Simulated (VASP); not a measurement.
Here is a VASP 6.6.1 calculation.

The input INCAR:

```
SYSTEM = Al3BSb2
PREC = Accurate
ENCUT = 500
EDIFF = 1E-6
ISMEAR = 0
SIGMA = 0.2
LREAL = .FALSE.
LASPH = .TRUE.
NELM = 120
ALGO = Normal
ISIF = 2
LWAVE = .FALSE.
LCHARG = .FALSE.
GGA = PE
NBANDS = 20
GGA_COMPAT = .FALSE.
```

KPOINTS

```
regular mesh
0
G
  4 4 4
  0 0 0
```

Contents of POSCAR:

```
Al3BSb2
1.0
    0.0000000000      4.0090061674      4.1614617842
    3.8231852545      0.0000000000      4.1614617842
    3.8231852545      4.0090061674      0.0000000000
Al B Sb
3 1 2
Direct
    0.6517529561      0.0056866105      0.9943133895
    0.0056866105      0.6517529561      0.3482470439
    0.2839139508      0.2839139508      0.7160860492
    0.0226757622      0.0226757622      0.9773242378
    0.0944339152      0.0944339152      0.4055660848
    0.5944339152      0.5944339152      0.9055660848
```

Potentials or basis: VASP PAW PBE potentials, release 64 (Al, B, Sb).

Run with:

```bash
$ cat potpaw_PBE.64/Al/POTCAR potpaw_PBE.64/B/POTCAR potpaw_PBE.64/Sb/POTCAR > POTCAR
$ mpirun -np 1 vasp_std > vasp.out
```

Question: Predict the largest force.

Answer: 0.082 eV/Å.

Question: Estimate the pressure.

Answer: 0.4 GPa.

Question: Estimate the band gap on the k mesh.

Answer: Zero (bands 11 and 12 overlap by 2.09 eV).

Forces on the atoms (eV/Å):
```
Al   0.000  0.075  0.033
Al   0.000 -0.075  0.033
Al   0.000  0.000  0.059
B    0.000  0.000 -0.041
Sb   0.000  0.000 -0.041
Sb   0.000  0.000 -0.041
```

Caveat: spin-orbit coupling is left out, which moves the levels of the heavy elements.

The PBE single point behind this (6 atoms in its input) took 46 s of wall time on one MPI rank of Intel Xeon 8481C. The host was shared with other jobs, which can slow a run.
